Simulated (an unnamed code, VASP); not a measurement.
## CsGaCl2: VASP beside the unnamed code

```
CELL_PARAMETERS angstrom
5.03732 0.00000 0.00000
-2.19119 4.59792 0.00000
-1.09345 -1.34091 15.10066
ATOMIC_POSITIONS crystal
Cs 0.25243 0.00482 0.74988
Cs 0.74553 0.99317 0.25000
Ga 0.73114 0.34970 0.51226
Ga 0.77361 0.65575 0.98812
Cl 0.55605 0.62038 0.62377
Cl 0.04969 0.60058 0.12551
Cl 0.94909 0.38966 0.87571
Cl 0.44247 0.38595 0.37476
```

Change from the starting cell: the structure that the rattled cell fell into.

Alike in both runs: task single point; functional PBE; k mesh 4 × 4 × 1; occupations gaussian, width 0.1 eV; no spin polarisation.

|  | VASP | unnamed code |
| --- | --- | --- |
| version | VASP 6.6.1 | unnamed code |
| potentials or method | VASP PAW PBE potentials, release 64 (Cs_sv, Ga_d, Cl), cutoff 520 eV | scalar-relativistic, plane waves, PAW |
| valence electrons in the cell | 72 | 72 |

|  | VASP | unnamed code | unnamed code less VASP |
| --- | --- | --- | --- |
| gap on the k mesh at the Fermi level (eV) | 3.19 | 3.20 | +0.007 |
| least direct gap on the mesh (eV) | 3.29 | 3.29 | +0.007 |
| pressure (GPa) | 0.0 | 0.0 | -0.01 |
| rms of the force components (eV/Å) | 0.010 | 0.006 | -0.0039 |

Atom by atom the forces differ by 0.004 eV/Å (rms over components). With one functional, cell and mesh, what is left measures potentials, basis and numerics.

Neither program's run includes spin-orbit coupling.

Cost of the runs:

- unnamed code: 6.1 s of wall time on 1 thread of an Intel Xeon 6975P-C (Granite Rapids), started by `dft run input.yaml --threads 1 --pin off --max-ram 2048MiB --backend cpu --events-out ev --progress --plain --runs-dir out`.

Each time is that of a single run on a host shared with other jobs, which can slow it. A run may also have computed things that aren't shown. The unnamed code was a development build. These times show the scale of the cost.
